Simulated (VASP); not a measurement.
# Fe (P6_3/mmc) in VASP: further runs

Fe is run at these levels: PBE; tasks: single point, relaxation of cell and atoms.

Everything below comes from runs of VASP 6.6.1. Logs are shortened: lines on timing, memory, paths and dates and some standing lists are left out, and cuts for length are marked.

## Step 1: The cell of the first run

The structure is hexagonal, space group P6_3/mmc (No. 194). Conventional cell: a = 3.719 Å, b = 3.719 Å, c = 4.268 Å, α = 90.00°, β = 90.00°, γ = 120.00°. Within 2.8 Å of Fe (site symmetry -6m2) lie 5 Fe at 2.13 to 2.15 Å. Within 2.8 Å of Fe (site symmetry -6m2) lie 3 Fe at 2.15 Å.

## Step 2: Single point, PBE

INCAR

```
PREC     = Accurate       # precision mode
ENCUT    = 520            # plane-wave cutoff, eV
EDIFF    = 1E-6           # SCF threshold, eV
ISMEAR   = 0              # smearing method
SIGMA    = 0.1            # smearing width, eV
LREAL    = False          # projectors in reciprocal space
LASPH    = True           # aspherical terms in the spheres
NELM     = 100            # most SCF steps
ALGO     = Normal         # electronic algorithm
ISIF     = 2              # what is computed and relaxed
LWAVE    = False          # write WAVECAR
LCHARG   = True           # write CHGCAR
GGA      = PE             # functional
LELF     = True           # ELF
LVHAR    = True         
NBANDS   = 24             # bands
```

KPOINTS

```
regular mesh
0
Gamma
  9 9 2
```

POSCAR

```
Fe
1.0
    3.7192409364      0.0000000000      0.0000000000
   -1.8596204682      3.2209571338      0.0000000000
    0.0000000000      0.0000000000      4.2684395811
Fe
4
Direct
    0.0000000000      0.0000000000      0.2500000000
    0.0000000000      0.0000000000      0.7500000000
    0.3333333333      0.6666666667      0.7500000000
    0.6666666667      0.3333333333      0.2500000000
```

Potentials or basis: VASP PAW PBE potentials, release 64 (Fe).

Started as:

```bash
> cat potpaw_PBE.64/Fe/POTCAR > POTCAR
> mpirun -np 1 vasp_std > vasp.out
```

OUTCAR:

```text
PREC = Accurate
   ENCUT = 520
   EDIFF = 1E-6
   ISMEAR = 0
   LREAL = False
   LASPH = True
   NELM = 100
   ISIF = 2
   GGA = PE

 ion  position               nearest neighbor table
   1  0.000  0.000  0.250-   2 2.13   2 2.13   4 2.15   4 2.15   4 2.15   3 3.03   3 3.03   3 3.03
                             3 3.03   3 3.03   3 3.03
   2  0.000  0.000  0.750-   1 2.13   1 2.13   3 2.15   3 2.15   3 2.15   4 3.03   4 3.03   4 3.03
                             4 3.03   4 3.03   4 3.03
   3  0.333  0.667  0.750-   2 2.15   2 2.15   2 2.15   1 3.03   1 3.03   4 3.03   4 3.03   4 3.03
                             4 3.03   1 3.03   1 3.03   1 3.03   1 3.03   4 3.03   4 3.03
   4  0.667  0.333  0.250-   1 2.15   1 2.15   1 2.15   3 3.03   2 3.03   2 3.03   3 3.03   3 3.03
                             3 3.03   2 3.03   2 3.03   2 3.03   2 3.03   3 3.03   3 3.03

  LATTYP: Found a hexagonal cell.
 ALAT       =     3.7192409364
 C/A-ratio  =     1.1476641751

  Lattice vectors:

 A1 = (   3.7192409364,   0.0000000000,   0.0000000000)
 A2 = (  -1.8596204682,   3.2209571338,   0.0000000000)
 A3 = (   0.0000000000,   0.0000000000,   4.2684395811)

Analysis of symmetry for initial positions (statically):
=====================================================================
 Subroutine PRICEL returns:
 Original cell was already a primitive cell.

 Routine SETGRP: Setting up the symmetry group for a
 hexagonal supercell.

 Subroutine GETGRP returns: Found 24 space group operations
 (whereof 12 operations were pure point group operations)
 out of a pool of 24 trial point group operations.

The static configuration has the point symmetry D_3d.
 The point group associated with its full space group is D_6h.

Analysis of symmetry for dynamics (positions and initial velocities):
=====================================================================
 Subroutine PRICEL returns:
 Original cell was already a primitive cell.

 Routine SETGRP: Setting up the symmetry group for a
 hexagonal supercell.

 Subroutine GETGRP returns: Found 24 space group operations
 (whereof 12 operations were pure point group operations)
 out of a pool of 24 trial point group operations.

The dynamic configuration has the point symmetry D_3d.
 The point group associated with its full space group is D_6h.

 Subroutine INISYM returns: Found 24 space group operations
 (whereof 12 operations are pure point group operations),
 and found     1 'primitive' translations

----------------------------------------------------------------------------------------

                                     Primitive cell

  volume of cell :      51.1338

  direct lattice vectors                    reciprocal lattice vectors
     3.719240936  0.000000000  0.000000000     0.268872067  0.155233361  0.000000000
    -1.859620468  3.220957134  0.000000000     0.000000000  0.310466721  0.000000000
     0.000000000  0.000000000  4.268439581     0.000000000  0.000000000  0.234277651

  length of vectors
     3.719240936  3.719240936  4.268439581     0.310466721  0.310466721  0.234277651

  position of ions in fractional coordinates (direct lattice)
     0.000000000  0.000000000  0.250000000
     0.000000000  0.000000000  0.750000000
     0.333333333  0.666666667  0.750000000
     0.666666667  0.333333333  0.250000000

  ion indices of the primitive-cell ions
   primitive index   ion index
                 1           1
                 2           2
                 3           3
                 4           4

----------------------------------------------------------------------------------------

 KPOINTS: regular mesh

Automatic generation of k-mesh.
 Grid dimensions read from file:
 generate k-points for:    9    9    2

 Generating k-lattice:

  Cartesian coordinates                     Fractional coordinates (reciprocal lattice)
     0.029874674  0.017248151  0.000000000     0.111111111  0.000000000  0.000000000
     0.000000000  0.034496302  0.000000000     0.000000000  0.111111111  0.000000000
     0.000000000  0.000000000  0.117138826     0.000000000  0.000000000  0.500000000

  Length of vectors
     0.034496302  0.034496302  0.117138826

  Shift w.r.t. Gamma in fractional coordinates (k-lattice)
     0.000000000  0.000000000  0.000000000

 Subroutine IBZKPT returns following result:
 ===========================================

 Found     24 irreducible k-points:

 Following reciprocal coordinates:
            Coordinates               Weight
  0.000000  0.000000  0.000000      1.000000
  0.111111 -0.000000  0.000000      6.000000
  0.222222 -0.000000  0.000000      6.000000
  0.333333 -0.000000  0.000000      6.000000
  0.444444 -0.000000  0.000000      6.000000
  0.111111  0.111111  0.000000      6.000000
[... 16 lines left out ...]
  0.333333  0.222222  0.500000     12.000000
  0.333333  0.333333  0.500000      2.000000
   k-points           NKPTS =     24   k-points in BZ     NKDIM =     24   number of bands    NBANDS=     24
   number of dos      NEDOS =    301   number of ions     NIONS =      4
   total plane-waves  NPLWV =  25088
   dimension x,y,z NGX =    28 NGY =   28 NGZ =   32
   dimension x,y,z NGXF=    56 NGYF=   56 NGZF=   64
   ions per type =               4
   NGX,Y,Z   is equivalent  to a cutoff of  12.52, 12.52, 12.46 a.u.
   NGXF,Y,Z  is equivalent  to a cutoff of  25.03, 25.03, 24.93 a.u.
 SYSTEM =  unknown system
   PREC   = accura    normal or accurate (medium, high low for compatibility)
   ISTART =      0    job   : 0-new  1-cont  2-samecut
   ICHARG =      2    charge: 1-file 2-atom 10-const
   ISPIN  =      1    spin polarized calculation?
   LNONCOLLINEAR =      F non collinear calculations
   LSORBIT =      F    spin-orbit coupling
   LASPH  =      T    aspherical Exc in radial PAW
   ENCUT  =  520.0 eV  38.22 Ry    6.18 a.u.   6.92  6.92  7.94*2*pi/ulx,y,z
   NELM   =    100;   NELMIN=  2; NELMDL= -5     # of ELM steps
   EDIFF  = 0.1E-05   stopping-criterion for ELM
   LREAL  =      F    real-space projection
   EDIFFG = 0.1E-04   stopping-criterion for IOM
   NSW    =      0    number of steps for IOM
   IBRION =     -1    ionic relax: 0-MD 1-quasi-New 2-CG
   NFREE  =      0    steps in history (QN), initial steepest desc. (CG)
   ISIF   =      2    stress and relaxation
   ISYM   =      2    0-nonsym 1-usesym 2-fastsym
   POTIM  = 0.5000    time-step for ionic-motion
   TEBEG  =    0.0;   TEEND  =   0.0 temperature during run
   PSTRESS=    0.0 pullay stress
   NELECT =      32.0000    total number of electrons
   NUPDOWN=      -1.0000    fix difference up-down
   EMIN   =  10.00;   EMAX   =-10.00  energy-range for DOS
   EFERMI =   0.00;   METHOD = LEGACY
   ISMEAR =     0;   SIGMA  =   0.10  broadening in eV -4-tet -1-fermi 0-gaus
   EFERMI_NEDOS =   21; number of points for ismear=-14 and -15
   IALGO  =     38    algorithm
   IMIX   =      4    mixing-type and parameters
     AMIX     =   0.40;   BMIX     =  1.00
     AMIX_MAG =   1.60;   BMIX_MAG =  1.00
  volume/ion in A,a.u.               =      12.78        86.27
  Fermi-wavevector in a.u.,A,eV,Ry     =   1.400303  2.646189 26.678964  1.960849
  Thomas-Fermi vector in A             =   2.523277
   LORBIT       =      0    0 simple, 1 ext, 2 COOP (PROOUT), +10 PAW based schemes
   GGA     = PE    functional components
   LHFCALC =     F    Hartree Fock is set to
   AEXX    =    0.0000 exact exchange contribution
   IVDW    =     0    specifies the selected vdW correction
   LEPSILON=     F    determine dielectric tensor
   LRPA    =     F    only Hartree local field effects (RPA)
 non-spin polarized calculation
 Gauss-broadening in eV      SIGMA  =   0.10
  energy-cutoff  :      520.00
  volume of cell :       51.13
 maximum number of plane-waves:      1396
 NGX is ok and might be reduce to    28
   NGX = 13   NGY = 13   NGZ = 15

 number of electron      32.0000017 magnetization

 Free energy of the ion-electron system (eV)
  ---------------------------------------------------
  ext. energy  EPLUGINS =         0.00000000
  ---------------------------------------------------
  free energy    TOTEN  =       -28.34977599 eV

  energy without entropy =      -28.30569528  energy(sigma->0) =      -28.32773563

 E-fermi :   4.9785     XC(G=0): -12.2978

 val. band max:        4.9467625073   @ k =   0.0000   0.0000   0.5000
 cond. band min:       4.9869902391   @ k =   0.0000   0.0000   0.0000
 fundamental gap:      0.0402277318
 Fermi energy:         4.9785234804

 k-point     1 :       0.0000    0.0000    0.0000
  band No.  band energies     occupation
      1      -2.7875      2.00000
      2       1.0008      2.00000
      3       1.2983      2.00000
      4       1.3842      2.00000
      5       1.3842      2.00000
      6       2.5777      2.00000
[... 16 lines left out ...]
     23      11.4917      0.00000
     24      12.9569      0.00000

 k-point     2 :       0.1111   -0.0000    0.0000
  band No.  band energies     occupation
      1      -2.5937      2.00000
      2       1.0156      2.00000
      3       1.2842      2.00000
      4       1.3033      2.00000
      5       1.4391      2.00000
      6       2.2383      2.00000
[... 16 lines left out ...]
     23      11.3520      0.00000
     24      11.5345      0.00000

 k-point     3 :       0.2222   -0.0000    0.0000
  band No.  band energies     occupation
      1      -2.0305      2.00000
      2       1.0548      2.00000
      3       1.0684      2.00000
      4       1.1329      2.00000
      5       1.7105      2.00000
      6       1.8404      2.00000
[... 16 lines left out ...]
     23       9.1988      0.00000
     24      10.2611      0.00000
[... 514 lines left out ...]
 k-point    23 :       0.3333    0.2222    0.5000
  band No.  band energies     occupation
      1       0.9130      2.00000
      2       0.9130      2.00000
      3       1.1421      2.00000
      4       1.1421      2.00000
      5       2.0526      2.00000
      6       2.0526      2.00000
[... 16 lines left out ...]
     23       7.6707      0.00000
     24       7.6707      0.00000

 k-point    24 :       0.3333    0.3333    0.5000
  band No.  band energies     occupation
      1       0.9492      2.00000
      2       0.9492      2.00000
      3       1.0477      2.00000
      4       1.0477      2.00000
      5       2.0613      2.00000
      6       2.0613      2.00000
[... 16 lines left out ...]
     23       7.1316      0.00000
     24       7.1316      0.00000

------------------------ aborting loop because EDIFF is reached ----------------------------------------

  FORCE on cell =-STRESS in cart. coord.  units (eV):
  Direction    XX          YY          ZZ          XY          YZ          ZX
  --------------------------------------------------------------------------------------
  -------------------------------------------------------------------------------------
  Total       -0.3384037     -0.3384037     -0.3298749      0.0000000      0.0000000      0.0000000
  in kB      -10.6032086    -10.6032086    -10.3359738      0.0000000      0.0000000      0.0000000
  external PRESSURE =     -10.5141303 kB  Pullay stress =       0.0000000 kB

 VOLUME and BASIS-vectors are now :
 -----------------------------------------------------------------------------
  energy-cutoff  :      520.00
  volume of cell :       51.13
      direct lattice vectors                 reciprocal lattice vectors
     3.719240936  0.000000000  0.000000000     0.268872067  0.155233361  0.000000000
    -1.859620468  3.220957134  0.000000000     0.000000000  0.310466721  0.000000000
     0.000000000  0.000000000  4.268439581     0.000000000  0.000000000  0.234277651

 POSITION                                       TOTAL-FORCE (eV/Angst)
 -----------------------------------------------------------------------------------
      0.00000      0.00000      1.06711        -0.000000     -0.000000      0.000000
      0.00000      0.00000      3.20133         0.000000      0.000000      0.000000
     -0.00000      2.14730      3.20133         0.000000     -0.000000     -0.000000
      1.85962      1.07365      1.06711         0.000000      0.000000      0.000000
 -----------------------------------------------------------------------------------
    total drift:                                0.000000     -0.000000      0.000000

  FREE ENERGIE OF THE ION-ELECTRON SYSTEM (eV)
  ---------------------------------------------------
  free  energy   TOTEN  =       -28.3497759870 eV

  energy  without entropy=      -28.3056952758  energy(sigma->0) =      -28.32773563
```

Run time: 15 s. Hardware: 1 thread of Intel Xeon 6975P-C (Granite Rapids), shared host; peak memory 0.16 GiB.

What came out:

```yaml
Free_energy: -28.3498 eV
Pressure: -1.1 GPa
Band_gap_on_the_k_mesh: zero (band 16 reaches 5.38 eV, above the bottom of band 17 at 4.69 eV)
```

Levels at points of the mesh, in eV from the Fermi level:
```
           k point  band 14  band 15  band 16  band 17  band 18  band 19
(0.00, 0.00, 0.00)    -1.16    -1.16    -0.52     0.01     0.23     0.23
(0.00, 0.00, 0.50)    -0.98    -0.98    -0.98    -0.17    -0.17    -0.03
```

Caveat: the k points lie up to 0.74 Å⁻¹ apart; the run has no spin polarisation. Spin polarisation is off, so any magnetic state and its effect on volume and gap are missing.

[end of part 1 of 3]
